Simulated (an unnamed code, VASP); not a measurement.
**ZrC: VASP beside the unnamed code**

File POSCAR:

```
ZrC
1.0
    0.0000000000      2.3650000000      2.3650000000
    2.3650000000      0.0000000000      2.3650000000
    2.3650000000      2.3650000000      0.0000000000
Zr C
1 1
Direct
    0.5000000000      0.5000000000      0.5000000000
    0.0000000000      0.0000000000      0.0000000000
```

The input INCAR.step1:

```
  ALGO = Normal
  EDIFF = 1E-4
  ENCUT = 600
  GGA = PE
  ISMEAR = -1
  LASPH = T
  LCHARG = F
  LREAL = F
  LWAVE = T
  NELM = 80
  PREC = Accurate
  SIGMA = 0.1
```

The input INCAR.step2:

```
  ALGO = Normal
  EDIFF = 1E-6
  EDIFFG = -0.01
  ENCUT = 600
  IBRION = 2
  ISIF = 3
  ISMEAR = -1
  ISTART = 1
  LASPH = T
  LCHARG = F
  LMIXTAU = T
  LREAL = F
  LWAVE = F
  METAGGA = R2SCAN
  NELM = 80
  NSW = 80
  PREC = Accurate
  SIGMA = 0.1
```

The input KPOINTS:

```
k-points
0
Gamma
  11 11 11
```

Input for the unnamed code:

```yaml
crystal:
  lattice:
    - [0.0, 2.365, 2.365]
    - [2.365, 0.0, 2.365]
    - [2.365, 2.365, 0.0]
  atoms:
    - { symbol: Zr, position: [0.5, 0.5, 0.5] }
    - { symbol: C, position: [0.0, 0.0, 0.0] }
  symmetry: { tolerance: 0.0003 }
hamiltonian:
  xc: r2scan
  pseudopotentials: { kind: paw, paw: { folder: soft_1 } }
basis:
  ecutwfc: 500
magnetization:
  spin_polarized: false
scf:
  occupations: { method: fermi_dirac, width: 0.1 }
kpoints:
  mp_grid: { grid: [11, 11, 11], shift: [0, 0, 0] }
output:
  forces: true
  stress: true
  eigenvalues: true
relax:
  max_steps: 60
  cell: {}
```

Alike in both runs: task relaxation of cell and atoms; functional r2SCAN; k mesh 11 × 11 × 11; occupations fermi-dirac, width 0.1 eV; no spin polarisation.

```csv
,VASP,unnamed code
version,VASP 6.6.1,unnamed code
potentials or method,"VASP PAW PBE potentials, release 64 (Zr_sv, C)",PAW plane waves
plane-wave cutoff (eV),600,500
valence electrons in the cell,16,16
```

|  | VASP | unnamed code | unnamed code less VASP |
| --- | --- | --- | --- |
| gap on the k mesh at the Fermi level, each at its own relaxed structure (eV) | none | none | - |
| relaxed volume (Å³/atom) | 13.08 | 13.08 | -0.003 |
| relaxed length of the cell vector where the two differ most in proportion (Å) | 3.332 | 3.332 | -0.0003 |

VASP's potentials were made for PBE, not for r2SCAN. A gap of «none» marks a metal or a gap that the smearing closes.

Time and hardware:

|  | VASP | unnamed code |
| --- | --- | --- |
| wall time | not given | 4.4 s |
| run on | 1 core | 2 threads |
| processor | Intel Xeon 6975P-C (Granite Rapids) | Intel Xeon Platinum 8488C (Sapphire Rapids) |
| launch command | `mpirun -np 1 vasp_std > vasp.out` | `dft run input.yaml --threads 2 --pin off --max-ram 5632MiB --backend cpu --events-out ev --progress --plain --runs-dir out` |

Each time is that of a single run on a shared host, so it is rough. The unnamed code's time covers its whole relaxation, of 4 steps. The unnamed code was a development build. These times show the scale of the cost.
